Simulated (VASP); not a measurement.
A run of VASP 6.6.1 is set up as follows.

The input INCAR:

```
  PREC = Accurate
  ENCUT = 690
  EDIFF = 1E-6
  ISMEAR = 0
  SIGMA = 0.1
  LREAL = F
  LASPH = T
  NELM = 120
  ALGO = Normal
  ISIF = 2
  LWAVE = F
  LCHARG = F
  GGA = PS
  NBANDS = 24
  GGA_COMPAT = F
```

The input KPOINTS:

```
regular mesh
0
Gamma
  20 20 20
```

File POSCAR:

```
Co
1.0
    0.0000000000      2.4212905542      2.4212905542
    2.4212905542      0.0000000000      2.4212905542
    2.4212905542      2.4212905542      0.0000000000
Co
2
Direct
    0.0000000000      0.0000000000      0.0000000000
    0.2500000000      0.2500000000      0.2500000000
```

Potentials or basis: VASP PAW PBE potentials, release 64 (Co_sv).

Run with:

```console
$ cat potpaw_PBE.64/Co_sv/POTCAR > POTCAR
$ mpirun -np 1 vasp_std > vasp.out
```

(1) Estimate the pressure.

(2) What does it give for the band gap on the k mesh?

## Answers

(1) -0.8 GPa.

(2) zero (bands 17 and 18 overlap by 0.89 eV).

Caveat: the PAW data sets were made with another functional, which shifts forces and pressure a little; the run has no spin polarisation.

Timing: the PBEsol single point behind this (2 atoms in its input) took 4.6 min of wall time on one MPI rank of Intel Xeon 6975P-C (Granite Rapids). The host was shared with other jobs, which can slow a run.
